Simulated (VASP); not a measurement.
Here is a VASP 6.6.1 calculation.

Contents of INCAR:

```
SYSTEM = Al3Pd
PREC     = Accurate       ! precision mode
ENCUT    = 500            ! plane-wave cutoff, eV
EDIFF    = 1E-6           ! SCF threshold, eV
ISMEAR   = -1             ! smearing method
SIGMA    = 0.05           ! smearing width, eV
LREAL    = .False.        ! projectors in reciprocal space
LASPH    = .True.         ! aspherical terms in the spheres
NELM     = 120            ! most SCF steps
ALGO     = Normal         ! electronic algorithm
ISIF     = 2              ! what is computed and relaxed
LWAVE    = .False.        ! write WAVECAR
LCHARG   = .True.         ! write CHGCAR
GGA      = PS             ! functional
LELF     = .True.         ! ELF
LVHAR    = .True.       
NBANDS   = 18             ! bands
GGA_COMPAT= .False.
```

The input KPOINTS:

```
regular mesh
0
Gamma
  7 7 7
  0 0 0
```

File POSCAR:

```
Al3Pd
1.0
    3.7022812883      0.0000000000      0.0000000000
    0.0000000000      3.7022812883      0.0000000000
    0.0000000000      0.0000000000      3.7022812883
Pd Al
1 3
Direct
    0.0000000000      0.0000000000      0.0000000000
    0.5000000000      0.5000000000      0.0000000000
    0.5000000000      0.0000000000      0.5000000000
    0.0000000000      0.5000000000      0.5000000000
```

Potentials or basis: VASP PAW PBE potentials, release 64 (Pd, Al).

Command:

```console
$ cat potpaw_PBE.64/Pd/POTCAR potpaw_PBE.64/Al/POTCAR > POTCAR
$ mpirun -np 1 vasp_std > vasp.out
```

Q: Estimate the pressure.

A: 30.3 GPa.

Q: Predict the band gap on the k mesh.

A: Zero (an odd number of electrons rules out a gap without spin polarisation).

Caveat: the cell stands under pressure; the PAW data sets were made with another functional, which shifts forces and pressure a little.

The PBEsol single point behind this (4 atoms in its input) took 30 s on one MPI rank of Intel Xeon (Emerald Rapids). The host was shared with other jobs, which can slow a run.
